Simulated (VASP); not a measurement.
A run of VASP 6.6.1 is set up as follows.

INCAR

```
SYSTEM = CoSi
PREC = Accurate
ENCUT = 520
EDIFF = 1E-6
ISMEAR = 0
SIGMA = 0.1
LREAL = .False.
LASPH = .True.
NELM = 100
ALGO = Normal
ISIF = 2
LWAVE = .False.
LCHARG = .False.
GGA = PE
NBANDS = 36
```

KPOINTS

```
regular mesh
0
Gamma
  8 8 8
  0 0 0
```

The input POSCAR:

```
CoSi
1.0
    4.3403981963      0.0000000000      0.0000000000
    0.0000000000      4.3403981963      0.0000000000
    0.0000000000      0.0000000000      4.3403981963
Co Si
4 4
Direct
    0.1469179746      0.1469179746      0.1469179746
    0.3530820254      0.8530820254      0.6469179746
    0.6469179746      0.3530820254      0.8530820254
    0.8530820254      0.6469179746      0.3530820254
    0.8439032067      0.8439032067      0.8439032067
    0.6560967933      0.1560967933      0.3439032067
    0.3439032067      0.6560967933      0.1560967933
    0.1560967933      0.3439032067      0.6560967933
```

Potentials or basis: VASP PAW PBE potentials, release 64 (Co, Si).

Launch:

```sh
$ cat potpaw_PBE.64/Co/POTCAR potpaw_PBE.64/Si/POTCAR > POTCAR
$ mpirun -np 1 vasp_std > vasp.out
```

(1) What does it give for the pressure?

(2) Predict the largest force.

(3) What does it give for the band gap on the k mesh?

## Answers

(1) 15.6 GPa.

(2) 0.005 eV/Å.

(3) zero (bands 26 and 27 overlap by 0.23 eV).

Caveat: the cell stands under pressure; the run has no spin polarisation.

The PBE single point behind this (8 atoms in its input) took 61 s of wall time on one MPI rank of Intel Xeon Platinum 8559C (Emerald Rapids). The host was shared with other jobs, which can slow a run.
